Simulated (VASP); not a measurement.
# NaSc (Pm-3m) in VASP: notebook

The runs below take NaSc through single point, with PBE.

Everything below comes from runs of VASP 6.6.1. Logs are shortened: lines on timing, memory, paths and dates and some standing lists are left out, and cuts for length are marked.

## 1. The cell of the first run

Symmetry: Pm-3m, No. 221, cubic system. Conventional cell: a = 3.451 Å, b = 3.451 Å, c = 3.451 Å, α = 90.00°, β = 90.00°, γ = 90.00°. Na (site symmetry m-3m) has 8 Sc at 2.99 Å and 6 Na at 3.45 Å within 3.9 Å. Within 3.9 Å of Sc (site symmetry m-3m) lie 8 Na at 2.99 Å and 6 Sc at 3.45 Å.

## 2. Single point, PBE

Contents of INCAR:

```
SYSTEM = NaSc
PREC = Accurate ; ENCUT = 520
EDIFF = 1E-7 ; ISMEAR = 0
SIGMA = 0.1 ; LREAL = .False.
LASPH = .True. ; NELM = 60
ALGO = Normal ; ISIF = 2
LWAVE = .False. ; LCHARG = .False.
GGA = PE ; NBANDS = 16
```

Contents of KPOINTS:

```
regular mesh
0
Gamma
  6 6 6
  0 0 0
```

Contents of POSCAR:

```
NaSc
1.0
    3.4508996149      0.0000000000      0.0000000000
    0.0000000000      3.4508996149      0.0000000000
    0.0000000000      0.0000000000      3.4508996149
Na Sc
1 1
Direct
    0.0000000000      0.0000000000      0.0000000000
    0.5000000000      0.5000000000      0.5000000000
```

Potentials or basis: VASP PAW PBE potentials, release 64 (Na_pv, Sc_sv).

Command:

```
$ cat potpaw_PBE.64/Na_pv/POTCAR potpaw_PBE.64/Sc_sv/POTCAR > POTCAR
$ mpirun -np 1 vasp_std > vasp.out
```

OUTCAR:

```text
SYSTEM = NaSc
   PREC = Accurate
   ENCUT = 520
   EDIFF = 1E-7
   ISMEAR = 0
   LREAL = .False.
   LASPH = .True.
   NELM = 60
   ISIF = 2
   GGA = PE

 ion  position               nearest neighbor table
   1  0.000  0.000  0.000-   2 2.99   2 2.99   2 2.99   2 2.99   2 2.99   2 2.99   2 2.99   2 2.99

   2  0.500  0.500  0.500-   1 2.99   1 2.99   1 2.99   1 2.99   1 2.99   1 2.99   1 2.99   1 2.99

  LATTYP: Found a simple cubic cell.
 ALAT       =     3.4508996149

  Lattice vectors:

 A1 = (   3.4508996149,   0.0000000000,   0.0000000000)
 A2 = (   0.0000000000,   3.4508996149,   0.0000000000)
 A3 = (   0.0000000000,   0.0000000000,   3.4508996149)

Analysis of symmetry for initial positions (statically):
=====================================================================
 Subroutine PRICEL returns:
 Original cell was already a primitive cell.

 Routine SETGRP: Setting up the symmetry group for a
 simple cubic supercell.

 Subroutine GETGRP returns: Found 48 space group operations
 (whereof 48 operations were pure point group operations)
 out of a pool of 48 trial point group operations.

The static configuration has the point symmetry O_h .

Analysis of symmetry for dynamics (positions and initial velocities):
=====================================================================
 Subroutine PRICEL returns:
 Original cell was already a primitive cell.

 Routine SETGRP: Setting up the symmetry group for a
 simple cubic supercell.

 Subroutine GETGRP returns: Found 48 space group operations
 (whereof 48 operations were pure point group operations)
 out of a pool of 48 trial point group operations.

The dynamic configuration has the point symmetry O_h .

 Subroutine INISYM returns: Found 48 space group operations
 (whereof 48 operations are pure point group operations),
 and found     1 'primitive' translations

----------------------------------------------------------------------------------------

                                     Primitive cell

  volume of cell :      41.0958

  direct lattice vectors                    reciprocal lattice vectors
     3.450899615  0.000000000  0.000000000     0.289779510  0.000000000  0.000000000
     0.000000000  3.450899615  0.000000000     0.000000000  0.289779510  0.000000000
     0.000000000  0.000000000  3.450899615     0.000000000  0.000000000  0.289779510

  length of vectors
     3.450899615  3.450899615  3.450899615     0.289779510  0.289779510  0.289779510

  position of ions in fractional coordinates (direct lattice)
     0.000000000  0.000000000  0.000000000
     0.500000000  0.500000000  0.500000000

  ion indices of the primitive-cell ions
   primitive index   ion index
                 1           1
                 2           2

----------------------------------------------------------------------------------------

 KPOINTS: regular mesh

Automatic generation of k-mesh.
 Grid dimensions read from file:
 generate k-points for:    6    6    6

 Generating k-lattice:

  Cartesian coordinates                     Fractional coordinates (reciprocal lattice)
     0.048296585  0.000000000  0.000000000     0.166666667  0.000000000  0.000000000
     0.000000000  0.048296585  0.000000000     0.000000000  0.166666667  0.000000000
     0.000000000  0.000000000  0.048296585     0.000000000  0.000000000  0.166666667

  Length of vectors
     0.048296585  0.048296585  0.048296585

  Shift w.r.t. Gamma in fractional coordinates (k-lattice)
     0.000000000  0.000000000  0.000000000

 Subroutine IBZKPT returns following result:
 ===========================================

 Found     20 irreducible k-points:

 Following reciprocal coordinates:
            Coordinates               Weight
  0.000000  0.000000  0.000000      1.000000
  0.166667  0.000000  0.000000      6.000000
  0.333333  0.000000  0.000000      6.000000
  0.500000  0.000000  0.000000      3.000000
  0.166667  0.166667  0.000000     12.000000
  0.333333  0.166667  0.000000     24.000000
[... 12 lines left out ...]
  0.500000  0.500000  0.333333      6.000000
  0.500000  0.500000  0.500000      1.000000
   k-points           NKPTS =     20   k-points in BZ     NKDIM =     20   number of bands    NBANDS=     16
   number of dos      NEDOS =    301   number of ions     NIONS =      2
   total plane-waves  NPLWV =  21952
   dimension x,y,z NGX =    28 NGY =   28 NGZ =   28
   dimension x,y,z NGXF=    56 NGYF=   56 NGZF=   56
   ions per type =               1   1
   NGX,Y,Z   is equivalent  to a cutoff of  13.49, 13.49, 13.49 a.u.
   NGXF,Y,Z  is equivalent  to a cutoff of  26.98, 26.98, 26.98 a.u.
 SYSTEM =  NaSc
   PREC   = accura    normal or accurate (medium, high low for compatibility)
   ISTART =      0    job   : 0-new  1-cont  2-samecut
   ICHARG =      2    charge: 1-file 2-atom 10-const
   ISPIN  =      1    spin polarized calculation?
   LNONCOLLINEAR =      F non collinear calculations
   LSORBIT =      F    spin-orbit coupling
   LASPH  =      T    aspherical Exc in radial PAW
   ENCUT  =  520.0 eV  38.22 Ry    6.18 a.u.   6.42  6.42  6.42*2*pi/ulx,y,z
   NELM   =     60;   NELMIN=  2; NELMDL= -5     # of ELM steps
   EDIFF  = 0.1E-06   stopping-criterion for ELM
   LREAL  =      F    real-space projection
   EDIFFG = 0.1E-05   stopping-criterion for IOM
   NSW    =      0    number of steps for IOM
   IBRION =     -1    ionic relax: 0-MD 1-quasi-New 2-CG
   NFREE  =      0    steps in history (QN), initial steepest desc. (CG)
   ISIF   =      2    stress and relaxation
   ISYM   =      2    0-nonsym 1-usesym 2-fastsym
   POTIM  = 0.5000    time-step for ionic-motion
   TEBEG  =    0.0;   TEEND  =   0.0 temperature during run
   PSTRESS=    0.0 pullay stress
   NELECT =      18.0000    total number of electrons
   NUPDOWN=      -1.0000    fix difference up-down
   EMIN   =  10.00;   EMAX   =-10.00  energy-range for DOS
   EFERMI =   0.00;   METHOD = LEGACY
   ISMEAR =     0;   SIGMA  =   0.10  broadening in eV -4-tet -1-fermi 0-gaus
   EFERMI_NEDOS =   21; number of points for ismear=-14 and -15
   IALGO  =     38    algorithm
   IMIX   =      4    mixing-type and parameters
     AMIX     =   0.40;   BMIX     =  1.00
     AMIX_MAG =   1.60;   BMIX_MAG =  1.00
  volume/ion in A,a.u.               =      20.55       138.66
  Fermi-wavevector in a.u.,A,eV,Ry     =   1.243273  2.349446 21.030919  1.545729
  Thomas-Fermi vector in A             =   2.377591
   LORBIT       =      0    0 simple, 1 ext, 2 COOP (PROOUT), +10 PAW based schemes
   GGA     = PE    functional components
   LHFCALC =     F    Hartree Fock is set to
   AEXX    =    0.0000 exact exchange contribution
   IVDW    =     0    specifies the selected vdW correction
   LEPSILON=     F    determine dielectric tensor
   LRPA    =     F    only Hartree local field effects (RPA)
 non-spin polarized calculation
 Gauss-broadening in eV      SIGMA  =   0.10
  energy-cutoff  :      520.00
  volume of cell :       41.10
 maximum number of plane-waves:      1141
 NGX is ok and might be reduce to    28

 number of electron      18.0000002 magnetization

 Free energy of the ion-electron system (eV)
  ---------------------------------------------------
  ext. energy  EPLUGINS =         0.00000000
  ---------------------------------------------------
  free energy    TOTEN  =        -5.90104064 eV

  energy without entropy =       -5.88464853  energy(sigma->0) =       -5.89284458

 E-fermi :   3.6153     XC(G=0):  -9.5567

 val. band max:        3.5693926525   @ k =   0.3333   0.3333   0.1667
 cond. band min:       3.6599396463   @ k =   0.5000   0.3333   0.3333
 fundamental gap:      0.0905469938
 Fermi energy:         3.6152890431

 k-point     1 :       0.0000    0.0000    0.0000
  band No.  band energies     occupation
      1     -46.0738      2.00000
      2     -24.6698      2.00000
      3     -24.6698      2.00000
      4     -24.6698      2.00000
      5     -19.9543      2.00000
      6     -19.9543      2.00000
[... 8 lines left out ...]
     15      11.2046      0.00000
     16      11.2046      0.00000

 k-point     2 :       0.1667    0.0000    0.0000
  band No.  band energies     occupation
      1     -46.0713      2.00000
      2     -24.7016      2.00000
      3     -24.6663      2.00000
      4     -24.6663      2.00000
      5     -19.9702      2.00000
      6     -19.9546      2.00000
[... 8 lines left out ...]
     15      11.7382      0.00000
     16      11.7382      0.00000

 k-point     3 :       0.3333    0.0000    0.0000
  band No.  band energies     occupation
      1     -46.0662      2.00000
      2     -24.7646      2.00000
      3     -24.6592      2.00000
      4     -24.6592      2.00000
      5     -20.0016      2.00000
      6     -19.9553      2.00000
[... 8 lines left out ...]
     15      12.1367      0.00000
     16      12.8567      0.00000

 k-point     4 :       0.5000    0.0000    0.0000
  band No.  band energies     occupation
      1     -46.0637      2.00000
      2     -24.7959      2.00000
      3     -24.6557      2.00000
      4     -24.6557      2.00000
      5     -20.0172      2.00000
      6     -19.9556      2.00000
[... 8 lines left out ...]
     15      11.6760      0.00000
     16      13.5557      0.00000

 k-point     5 :       0.1667    0.1667    0.0000
  band No.  band energies     occupation
      1     -46.0688      2.00000
      2     -24.6993      2.00000
      3     -24.6976      2.00000
      4     -24.6630      2.00000
      5     -19.9729      2.00000
      6     -19.9653      2.00000
[... 8 lines left out ...]
     15      10.2002      0.00000
     16      12.3031      0.00000

 k-point     6 :       0.3333    0.1667    0.0000
  band No.  band energies     occupation
      1     -46.0637      2.00000
      2     -24.7622      2.00000
      3     -24.6921      2.00000
      4     -24.6563      2.00000
      5     -19.9983      2.00000
      6     -19.9666      2.00000
[... 8 lines left out ...]
     15      10.8631      0.00000
     16      12.6972      0.00000

 k-point     7 :       0.5000    0.1667    0.0000
  band No.  band energies     occupation
      1     -46.0612      2.00000
      2     -24.7937      2.00000
      3     -24.6890      2.00000
      4     -24.6530      2.00000
      5     -20.0121      2.00000
      6     -19.9660      2.00000
[... 8 lines left out ...]
     15      11.7691      0.00000
     16      11.7951      0.00000

 k-point     8 :       0.3333    0.3333    0.0000
  band No.  band energies     occupation
      1     -46.0586      2.00000
      2     -24.7581      2.00000
      3     -24.7565      2.00000
      4     -24.6504      2.00000
      5     -19.9942      2.00000
      6     -19.9867      2.00000
[... 8 lines left out ...]
     15       9.5331      0.00000
     16      12.0665      0.00000

 k-point     9 :       0.5000    0.3333    0.0000
  band No.  band energies     occupation
      1     -46.0561      2.00000
      2     -24.7895      2.00000
      3     -24.7548      2.00000
      4     -24.6475      2.00000
      5     -20.0021      2.00000
      6     -19.9868      2.00000
[... 8 lines left out ...]
     15       9.5529      0.00000
     16      11.4770      0.00000
[... 96 lines left out ...]
 k-point    15 :       0.5000    0.3333    0.1667
  band No.  band energies     occupation
      1     -46.0536      2.00000
      2     -24.7851      2.00000
      3     -24.7503      2.00000
      4     -24.6788      2.00000
      5     -20.0021      2.00000
      6     -19.9880      2.00000
[... 8 lines left out ...]
     15       9.8211      0.00000
     16      11.6397      0.00000

 k-point    16 :       0.5000    0.5000    0.1667
  band No.  band energies     occupation
      1     -46.0511      2.00000
      2     -24.7822      2.00000
      3     -24.7822      2.00000
      4     -24.6754      2.00000
      5     -19.9989      2.00000
      6     -19.9989      2.00000
[... 8 lines left out ...]
     15       8.6288      0.00000
     16      11.2262      0.00000

 k-point    17 :       0.3333    0.3333    0.3333
  band No.  band energies     occupation
      1     -46.0511      2.00000
      2     -24.7477      2.00000
      3     -24.7437      2.00000
      4     -24.7437      2.00000
      5     -19.9906      2.00000
      6     -19.9906      2.00000
[... 8 lines left out ...]
     15       9.0416      0.00000
     16      11.3766      0.00000

 k-point    18 :       0.5000    0.3333    0.3333
  band No.  band energies     occupation
      1     -46.0486      2.00000
      2     -24.7761      2.00000
      3     -24.7429      2.00000
      4     -24.7389      2.00000
      5     -20.0023      2.00000
      6     -19.9919      2.00000
[... 8 lines left out ...]
     15       9.5866      0.00000
     16      12.0543      0.00000

 k-point    19 :       0.5000    0.5000    0.3333
  band No.  band energies     occupation
      1     -46.0461      2.00000
      2     -24.7717      2.00000
      3     -24.7717      2.00000
      4     -24.7363      2.00000
      5     -20.0024      2.00000
      6     -20.0024      2.00000
[... 8 lines left out ...]
     15       8.3263      0.00000
     16      11.3836      0.00000

 k-point    20 :       0.5000    0.5000    0.5000
  band No.  band energies     occupation
      1     -46.0437      2.00000
      2     -24.7664      2.00000
      3     -24.7664      2.00000
      4     -24.7664      2.00000
      5     -20.0041      2.00000
      6     -20.0041      2.00000
[... 8 lines left out ...]
     15       7.2883      0.00000
     16      11.6050      0.00000

------------------------ aborting loop because EDIFF is reached ----------------------------------------

  FORCE on cell =-STRESS in cart. coord.  units (eV):
  Direction    XX          YY          ZZ          XY          YZ          ZX
  --------------------------------------------------------------------------------------
  -------------------------------------------------------------------------------------
  Total        3.5336934      3.5336934      3.5336934      0.0000000     -0.0000000     -0.0000000
  in kB      137.7661353    137.7661353    137.7661353      0.0000000     -0.0000000     -0.0000000
  external PRESSURE =     137.7661353 kB  Pullay stress =       0.0000000 kB

 VOLUME and BASIS-vectors are now :
 -----------------------------------------------------------------------------
  energy-cutoff  :      520.00
  volume of cell :       41.10
      direct lattice vectors                 reciprocal lattice vectors
     3.450899615  0.000000000  0.000000000     0.289779510  0.000000000  0.000000000
     0.000000000  3.450899615  0.000000000     0.000000000  0.289779510  0.000000000
     0.000000000  0.000000000  3.450899615     0.000000000  0.000000000  0.289779510

 POSITION                                       TOTAL-FORCE (eV/Angst)
 -----------------------------------------------------------------------------------
      0.00000      0.00000      0.00000         0.000000      0.000000      0.000000
      1.72545      1.72545      1.72545         0.000000      0.000000      0.000000
 -----------------------------------------------------------------------------------
    total drift:                                0.000000      0.000000      0.000000

  FREE ENERGIE OF THE ION-ELECTRON SYSTEM (eV)
  ---------------------------------------------------
  free  energy   TOTEN  =        -5.9010406368 eV

  energy  without entropy=       -5.8846485290  energy(sigma->0) =       -5.89284458
```

Run time: 21 s. Hardware: 1 thread of Intel Xeon 8259CL, shared host; peak memory 0.16 GiB.

Results:

* Free energy: -5.9010 eV
* Pressure: 13.8 GPa
* Band gap on the k mesh: zero (bands 9 and 10 overlap by 0.52 eV)

Caveat: the cell stands under pressure.

[end of part 1 of 2]

The gap in the log of VASP goes by the Fermi energy; the results here count the filled bands.